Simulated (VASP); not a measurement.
Input of a VASP 6.6.1 run:

The input INCAR:

```
SYSTEM = Sc
  PREC = Accurate
  ENCUT = 520
  EDIFF = 1E-6
  ISMEAR = -1
  SIGMA = 0.03
  LREAL = .False.
  LASPH = .True.
  NELM = 100
  ALGO = Normal
  ISIF = 2
  LWAVE = .False.
  LCHARG = .False.
  GGA = PS
  NBANDS = 12
```

File KPOINTS:

```
Automatic mesh
0
Gamma
  13 13 13
  0 0 0
```

Contents of POSCAR:

```
Sc
1.0
    0.0000000000      2.3097180993      2.3097180993
    2.3097180993      0.0000000000      2.3097180993
    2.3097180993      2.3097180993      0.0000000000
Sc
1
Direct
    0.0000000000      0.0000000000      0.0000000000
```

Potentials or basis: VASP PAW PBE potentials, release 64 (Sc_sv).

Run with:

```bash
$ cat potpaw_PBE.64/Sc_sv/POTCAR > POTCAR
$ mpirun -np 1 vasp_std > vasp.out
```

**Question.** Predict the pressure.

**Answer.** -2.2 GPa.

Caveat: the PAW data sets were made with another functional, which shifts forces and pressure a little.

Time and hardware: the PBEsol single point behind this took 6.2 s (wall time) on one MPI rank of Intel Xeon 6975P-C (Granite Rapids). The host was shared with other jobs, which can slow a run.
